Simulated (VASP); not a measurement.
# Cs6Ga17 (a cell with a defect) in VASP: further runs

Cs6Ga17 (a cell with a defect) is run at these levels: LDA; tasks: single point.

All numbers are computed with VASP 6.6.1; they aren't measurements. Logs are shortened: lines on timing, memory, paths and dates and some standing lists are left out, and cuts for length are marked.

## Step 1: The cell of the first run

The cell holds a defect, 23 atoms: a = 9.015 Å, b = 9.015 Å, c = 18.031 Å, α = 138.94°, β = 138.94°, γ = 59.47°.

## Step 2: Single point, LDA

INCAR

```
SYSTEM = Cs6Ga17
ALGO = Normal
EDIFF = 1E-6
ENCUT = 400
GGA = CA
GGA_COMPAT = .False.
ISIF = 2
ISMEAR = 0
LASPH = .True.
LCHARG = .True.
LELF = .True.
LREAL = .False.
LVHAR = .True.
LWAVE = .False.
NBANDS = 154
NELM = 120
PREC = Accurate
SIGMA = 0.1
```

KPOINTS

```
k-points
0
Gamma
  3 3 2
  0 0 0
```

POSCAR

```
Cs6Ga17
1.0
   -3.1617689300      3.1617689300      7.8285062400
    3.1617689300     -3.1617689300      7.8285062400
    6.3235378600      6.3235378600    -15.6570124800
Cs Ga
6 17
Direct
    0.0033020781      0.0016629640      0.0005195667
    0.3768265950      0.8753435754      0.2497939500
    0.1241558364      0.6391095019      0.2486744817
    0.0078581058     -0.0054885369      0.5017896738
    0.3728710883      0.8564173353      0.7431109933
    0.1473948346      0.6252262428      0.7551517213
    0.5944613529      0.3514489706      0.3606490624
    0.6559942872      0.3756616570      0.1346882108
    0.0687744627      0.3744493939      0.3506142525
    0.5153838409      0.5107048146      0.0086382024
    0.7906441963      0.5648962002      0.3973732831
    0.4353211513      0.2313505215      0.1118317018
    0.7796208633      0.9888053466      0.0964181782
   -0.2168685401      0.0702830576      0.2617947479
    0.6192989638      0.3102831813      0.8517702620
    0.6985171792      0.3806512876      0.6529984625
    0.6161974646      0.9111326798      0.6523514354
    0.0990949953      0.3762952017      0.8480441042
    0.4787123808      0.5039498355      0.4979985998
    0.7788350578      0.5586187752      0.8911933675
    0.4388908656      0.2129940604      0.6042529648
    0.7784647794      0.9753716419      0.6014708988
    0.0127714295      0.2167705244      0.8917634598
```

Potentials or basis: VASP PAW LDA potentials, release 64 (Cs_sv, Ga_d).

Run with:

```
cat potpaw_LDA.64/Cs_sv/POTCAR potpaw_LDA.64/Ga_d/POTCAR > POTCAR
mpirun -np 1 vasp_std > vasp.out
```

OUTCAR:

```text
SYSTEM = Cs6Ga17
   EDIFF = 1E-6
   ENCUT = 400
   GGA = CA
   ISIF = 2
   ISMEAR = 0
   LASPH = .True.
   LREAL = .False.
   NELM = 120
   PREC = Accurate

 ion  position               nearest neighbor table
   1  0.003  0.002  0.001-
   2  0.377  0.875  0.250-
   3  0.124  0.639  0.249-
   4  0.008  0.995  0.502-
   5  0.373  0.856  0.743-
   6  0.147  0.625  0.755-
   7  0.594  0.351  0.361-  14 2.42  19 2.53  11 2.65  12 2.81
   8  0.656  0.376  0.135-  12 2.53  10 2.55   9 2.68  13 2.73  11 2.84
   9  0.069  0.374  0.351-  11 2.56  19 2.64  13 2.66   8 2.68
  10  0.515  0.511  0.009-   8 2.55  15 2.59  18 2.62
  11  0.791  0.565  0.397-   9 2.56  22 2.63   7 2.65  12 2.72   8 2.84
  12  0.435  0.231  0.112-   8 2.53  23 2.68  11 2.72  14 2.79   7 2.81  13 2.83
  13  0.780  0.989  0.096-  14 2.45   9 2.66  20 2.66   8 2.73  12 2.83
  14  0.783  0.070  0.262-   7 2.42  13 2.45  12 2.79
  15  0.619  0.310  0.852-  17 2.51  10 2.59  20 2.63  23 2.80  21 2.82
  16  0.699  0.381  0.653-  18 2.51  21 2.65  19 2.66  20 2.76  22 2.82
  17  0.616  0.911  0.652-  15 2.51  19 2.60  22 2.65  21 2.79  23 2.79
  18  0.099  0.376  0.848-  16 2.51  10 2.62  23 2.66  22 2.86  20 2.88
  19  0.479  0.504  0.498-   7 2.53  17 2.60   9 2.64  16 2.66
  20  0.779  0.559  0.891-  15 2.63  13 2.66  21 2.71  23 2.71  16 2.76  18 2.88
  21  0.439  0.213  0.604-  16 2.65  20 2.71  22 2.71  17 2.79  15 2.82
  22  0.778  0.975  0.601-  11 2.63  17 2.65  21 2.71  23 2.72  16 2.82  18 2.86
  23  0.013  0.217  0.892-  18 2.66  12 2.68  20 2.71  22 2.72  17 2.79  15 2.80

  LATTYP: Found a base centered orthorhombic cell.
 ALAT       =     8.9428330038
 B/A-ratio  =     1.7507888690
 C/A-ratio  =     1.0000000000

  Lattice vectors:

 A1 = (   3.1617689300,  -3.1617689300,  -7.8285062400)
 A2 = (   3.1617689300,  -3.1617689300,   7.8285062400)
 A3 = (  -6.3235378600,  -6.3235378600,   0.0000000000)

Analysis of symmetry for initial positions (statically):
=====================================================================
 Subroutine PRICEL returns:
 Original cell was already a primitive cell.

 Routine SETGRP: Setting up the symmetry group for a
 base centered orthorhombic supercell.

 Subroutine GETGRP returns: Found  1 space group operations
 (whereof  1 operations were pure point group operations)
 out of a pool of  8 trial point group operations.

The static configuration has the point symmetry C_1 .

Analysis of symmetry for dynamics (positions and initial velocities):
=====================================================================
 Subroutine PRICEL returns:
 Original cell was already a primitive cell.

 Routine SETGRP: Setting up the symmetry group for a
 base centered orthorhombic supercell.

 Subroutine GETGRP returns: Found  1 space group operations
 (whereof  1 operations were pure point group operations)
 out of a pool of  8 trial point group operations.

The dynamic configuration has the point symmetry C_1 .

 Subroutine INISYM returns: Found  1 space group operations
 (whereof  1 operations are pure point group operations),
 and found     1 'primitive' translations

----------------------------------------------------------------------------------------

                                     Primitive cell

  volume of cell :     626.0790

  direct lattice vectors                    reciprocal lattice vectors
    -3.161768930  3.161768930  7.828506240     0.000000000  0.158139324  0.063869145
     3.161768930 -3.161768930  7.828506240     0.158139324  0.000000000  0.063869145
     6.323537860  6.323537860-15.657012480     0.079069662  0.079069662  0.000000000

  length of vectors
     9.015490862  9.015490862 18.030981724     0.170550032  0.170550032  0.111821388

  position of ions in fractional coordinates (direct lattice)
     0.003302078  0.001662964  0.000519567
     0.376826595  0.875343575  0.249793950
     0.124155836  0.639109502  0.248674482
     0.007858106  0.994511463  0.501789674
     0.372871088  0.856417335  0.743110993
     0.147394835  0.625226243  0.755151721
[... 15 lines left out ...]
     0.778464779  0.975371642  0.601470899
     0.012771429  0.216770524  0.891763460

  ion indices of the primitive-cell ions
   primitive index   ion index
                 1           1
                 2           2
                 3           3
                 4           4
                 5           5
                 6           6
[... 15 lines left out ...]
                22          22
                23          23

----------------------------------------------------------------------------------------

 KPOINTS: k-points

Automatic generation of k-mesh.
 Grid dimensions read from file:
 generate k-points for:    3    3    2

 Generating k-lattice:

  Cartesian coordinates                     Fractional coordinates (reciprocal lattice)
     0.000000000  0.052713108  0.021289715     0.333333333 -0.000000000  0.000000000
     0.052713108  0.000000000  0.021289715    -0.000000000  0.333333333  0.000000000
     0.039534831  0.039534831  0.000000000     0.000000000  0.000000000  0.500000000

  Length of vectors
     0.056850011  0.056850011  0.055910694

  Shift w.r.t. Gamma in fractional coordinates (k-lattice)
     0.000000000  0.000000000  0.000000000

 -----------------------------------------------------------------------------
|                                                                             |
|           W    W    AA    RRRRR   N    N  II  N    N   GGGG   !!!           |
|           W    W   A  A   R    R  NN   N  II  NN   N  G    G  !!!           |
|           W    W  A    A  R    R  N N  N  II  N N  N  G       !!!           |
|           W WW W  AAAAAA  RRRRR   N  N N  II  N  N N  G  GGG   !            |
|           WW  WW  A    A  R   R   N   NN  II  N   NN  G    G                |
|           W    W  A    A  R    R  N    N  II  N    N   GGGG   !!!           |
|                                                                             |
|     Your reciprocal lattice and k-lattice belong to different lattice       |
|     classes:                                                                |
|                                                                             |
|        The reciprocal lattice is base centered orthorhombic,                |
|        whereas your k-lattice is base-centered monoclinic.                  |
|                                                                             |
|     Results are often still useful ...                                      |
|                                                                             |
 -----------------------------------------------------------------------------

 WARNING: IBZKPT: internal override: KBLOWUP is changed to .FALSE.
      ... skipping the blow-up phase ...

 Subroutine IBZKPT returns following result:
 ===========================================

 Found     10 irreducible k-points:

 Following reciprocal coordinates:
            Coordinates               Weight
  0.000000  0.000000  0.000000      1.000000
  0.333333  0.000000 -0.000000      2.000000
  0.000000  0.333333 -0.000000      2.000000
  0.333333  0.333333 -0.000000      2.000000
 -0.333333  0.333333  0.000000      2.000000
  0.000000  0.000000  0.500000      1.000000
  0.333333 -0.000000  0.500000      2.000000
 -0.000000  0.333333  0.500000      2.000000
  0.333333  0.333333  0.500000      2.000000
 -0.333333  0.333333  0.500000      2.000000
   k-points           NKPTS =     10   k-points in BZ     NKDIM =     10   number of bands    NBANDS=    154
   number of dos      NEDOS =    301   number of ions     NIONS =     23
   total plane-waves  NPLWV = 432000
   dimension x,y,z NGX =    60 NGY =   60 NGZ =  120
   dimension x,y,z NGXF=   120 NGYF=  120 NGZF=  240
   ions per type =               6  17
   NGX,Y,Z   is equivalent  to a cutoff of  11.06, 11.06, 11.06 a.u.
   NGXF,Y,Z  is equivalent  to a cutoff of  22.13, 22.13, 22.13 a.u.
 SYSTEM =  Cs6Ga17
   PREC   = accura    normal or accurate (medium, high low for compatibility)
   ISTART =      0    job   : 0-new  1-cont  2-samecut
   ICHARG =      2    charge: 1-file 2-atom 10-const
   ISPIN  =      1    spin polarized calculation?
   LNONCOLLINEAR =      F non collinear calculations
   LSORBIT =      F    spin-orbit coupling
   LASPH  =      T    aspherical Exc in radial PAW
   ENCUT  =  400.0 eV  29.40 Ry    5.42 a.u.  14.70 14.70 29.40*2*pi/ulx,y,z
   NELM   =    120;   NELMIN=  2; NELMDL= -5     # of ELM steps
   EDIFF  = 0.1E-05   stopping-criterion for ELM
   LREAL  =      F    real-space projection
   EDIFFG = 0.1E-04   stopping-criterion for IOM
   NSW    =      0    number of steps for IOM
   IBRION =     -1    ionic relax: 0-MD 1-quasi-New 2-CG
   NFREE  =      0    steps in history (QN), initial steepest desc. (CG)
   ISIF   =      2    stress and relaxation
   ISYM   =      2    0-nonsym 1-usesym 2-fastsym
   POTIM  = 0.5000    time-step for ionic-motion
   TEBEG  =    0.0;   TEEND  =   0.0 temperature during run
   PSTRESS=    0.0 pullay stress
   NELECT =     275.0000    total number of electrons
   NUPDOWN=      -1.0000    fix difference up-down
   EMIN   =  10.00;   EMAX   =-10.00  energy-range for DOS
   EFERMI =   0.00;   METHOD = LEGACY
   ISMEAR =     0;   SIGMA  =   0.10  broadening in eV -4-tet -1-fermi 0-gaus
   EFERMI_NEDOS =   21; number of points for ismear=-14 and -15
   IALGO  =     38    algorithm
   IMIX   =      4    mixing-type and parameters
     AMIX     =   0.40;   BMIX     =  1.00
     AMIX_MAG =   1.60;   BMIX_MAG =  1.00
  volume/ion in A,a.u.               =      27.22       183.70
  Fermi-wavevector in a.u.,A,eV,Ry     =   1.244446  2.351662 21.070602  1.548646
  Thomas-Fermi vector in A             =   2.378712
   LORBIT       =      0    0 simple, 1 ext, 2 COOP (PROOUT), +10 PAW based schemes
   GGA     = CA    functional components
   LHFCALC =     F    Hartree Fock is set to
   AEXX    =    0.0000 exact exchange contribution
   IVDW    =     0    specifies the selected vdW correction
   LEPSILON=     F    determine dielectric tensor
   LRPA    =     F    only Hartree local field effects (RPA)
 non-spin polarized calculation
 Gauss-broadening in eV      SIGMA  =   0.10
  energy-cutoff  :      400.00
  volume of cell :      626.08
 maximum number of plane-waves:     11427
   NGX = 29   NGY = 29   NGZ = 59

 number of electron     275.0000001 magnetization

 Free energy of the ion-electron system (eV)
  ---------------------------------------------------
  ext. energy  EPLUGINS =         0.00000000
  ---------------------------------------------------
  free energy    TOTEN  =       -70.18853536 eV

  energy without entropy =      -70.15886259  energy(sigma->0) =      -70.17369897

 E-fermi :   3.5852     XC(G=0):  -9.7357

 val. band max:        3.5625467478   @ k =   0.0000   0.0000   0.0000
 cond. band min:       3.6065944467   @ k =   0.3333   0.0000  -0.0000
 fundamental gap:      0.0440476990
 Fermi energy:         3.5851734668

 k-point     1 :       0.0000    0.0000    0.0000
  band No.  band energies     occupation
      1     -19.1034      2.00000
      2     -19.0042      2.00000
      3     -18.9452      2.00000
      4     -18.8632      2.00000
      5     -18.8388      2.00000
      6     -18.7609      2.00000
[... 1509 lines left out ...]
    148       5.7519      0.00000
    149       5.7844      0.00000
 [bands above 149 left out]

------------------------ aborting loop because EDIFF is reached ----------------------------------------

  FORCE on cell =-STRESS in cart. coord.  units (eV):
  Direction    XX          YY          ZZ          XY          YZ          ZX
  --------------------------------------------------------------------------------------
  -------------------------------------------------------------------------------------
  Total       -9.1367487     -5.9818728    -10.8135403     -0.8030882     -0.4155033      0.8248233
  in kB      -23.3815403    -15.3080056    -27.6725603     -2.0551555     -1.0633002      2.1107769
  external PRESSURE =     -22.1207021 kB  Pullay stress =       0.0000000 kB

 VOLUME and BASIS-vectors are now :
 -----------------------------------------------------------------------------
  energy-cutoff  :      400.00
  volume of cell :      626.08
      direct lattice vectors                 reciprocal lattice vectors
    -3.161768930  3.161768930  7.828506240     0.000000000  0.158139324  0.063869145
     3.161768930 -3.161768930  7.828506240     0.158139324  0.000000000  0.063869145
     6.323537860  6.323537860-15.657012480     0.079069662  0.079069662  0.000000000

 POSITION                                       TOTAL-FORCE (eV/Angst)
 -----------------------------------------------------------------------------------
     -0.00190      0.00847      0.03073        -0.003286      0.005411      0.001834
      3.15578      0.00339      5.89159         0.006751      0.002469     -0.000301
      3.20067     -0.05566      2.08173        -0.010073      0.001732      0.003826
      6.29266      0.05352     -0.00947         0.002272     -0.003343      0.000131
      6.22795      3.17023     -2.01141         0.011030      0.001687     -0.006975
      6.28602      3.26444     -5.77495        -0.000431     -0.000938     -0.000435
[... 15 lines left out ...]
      4.42600      3.18085      4.31268        -0.001846     -0.000848      0.009986
      6.28410      4.99410    -12.16538         0.002673      0.005112      0.003485
 -----------------------------------------------------------------------------------
    total drift:                               -0.000290      0.000170      0.002321

  FREE ENERGIE OF THE ION-ELECTRON SYSTEM (eV)
  ---------------------------------------------------
  free  energy   TOTEN  =       -70.1885353559 eV

  energy  without entropy=      -70.1588625852  energy(sigma->0) =      -70.17369897
```

Run time: 39 min. Hardware: 1 thread of Intel Xeon Platinum 8259CL at 2.50GHz (Skylake/Cascade Lake), shared host; peak memory 0.85 GiB.

What came out:

| Item | Value |
| --- | --- |
| Free energy | -70.1885 eV |
| Pressure | -2.2 GPa |
| Largest force | 0.038 eV/Å |
| Band gap on the k mesh | zero (an odd number of electrons rules out a gap without spin polarisation) |

Forces on the atoms (eV/Å):
```
Cs  -0.003  0.005  0.002
Cs   0.007  0.002  0.000
Cs  -0.010  0.002  0.004
Cs   0.002 -0.003  0.000
Cs   0.011  0.002 -0.007
Cs   0.000 -0.001  0.000
Ga   0.025 -0.005  0.024
Ga  -0.001 -0.005  0.024
Ga  -0.011  0.031  0.009
Ga   0.016  0.000  0.000
Ga   0.009 -0.018 -0.033
Ga  -0.007 -0.009 -0.024
Ga  -0.007 -0.021 -0.002
Ga  -0.024  0.024 -0.018
Ga  -0.005 -0.001  0.003
Ga  -0.002 -0.016  0.004
Ga  -0.008  0.003 -0.009
Ga   0.003  0.016 -0.001
Ga  -0.013  0.004  0.002
Ga   0.014  0.002  0.002
Ga   0.004 -0.017  0.005
Ga  -0.002 -0.001  0.010
Ga   0.003  0.005  0.003
```

Stress tensor (GPa, compression positive):
```
-2.34 -0.21  0.21
-0.21 -1.53 -0.11
 0.21 -0.11 -2.77
```

Levels at points of the mesh, in eV from the Fermi level:
| k point | band 135 | band 136 | band 137 | band 138 | band 139 | band 140 |
| --- | --- | --- | --- | --- | --- | --- |
| (0.00, 0.00, 0.00) | -0.56 | -0.39 | -0.18 | -0.02 | 0.26 | 0.38 |
| (0.00, 0.00, 0.50) | -0.69 | -0.60 | -0.29 | 0.06 | 0.34 | 0.62 |

Caveat: spin-orbit coupling is left out, which moves the levels of the heavy elements.

[end of part 1 of 3]

The gap in the log of VASP goes by the Fermi energy; the results here count the filled bands.